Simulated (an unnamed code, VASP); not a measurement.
## One calculation of GaCuSe2, two programs

```
Cu Se Ga
1.0
     3.72957    0.00000    0.00000
     0.00000    3.72957    0.00000
     0.00000    0.00000    5.25456
Cu Se Ga
1 2 1
Direct
  0.00000 0.00000 0.00000
  0.00000 0.00000 0.50000
  0.50000 0.50000 0.00000
  0.50000 0.50000 0.50000
```

Alike in both runs: task single point; functional PBE; k mesh 6 × 6 × 4; occupations gaussian, width 0.5 eV; no spin polarisation.

```csv
,VASP,unnamed code
version,VASP 6.6.1,unnamed code
potentials or method,"VASP PAW PBE potentials, release 64 (Cu, Se, Ga_d)",plane waves
plane-wave cutoff (eV),520,420
valence electrons in the cell,36,64
```

```tsv
	VASP	unnamed code	unnamed code less VASP
pressure (GPa)	2.5	2.4	-0.18
```

VASP's potentials hold 36 valence electrons a cell and the unnamed code's 64, so a difference there can come from the potentials and not from the codes.

Run times:

|  | VASP | unnamed code |
| --- | --- | --- |
| wall time | not given | 2.3 s |
| run on | 1 core | 4 threads |
| processor | Intel Xeon Platinum 8259CL (Skylake/Cascade Lake) | Arm Neoverse N1 |
| launch command | `mpirun -np 1 vasp_std > vasp.out` | `dft run input.yaml --threads 4 --pin off --max-ram 3686MiB --backend cpu --events-out ev --progress --plain --runs-dir out` |

Each run was timed once on a host shared with other jobs, which can slow it. A run may also have computed things that aren't shown. The unnamed code was a development build. These times show the scale of the cost.
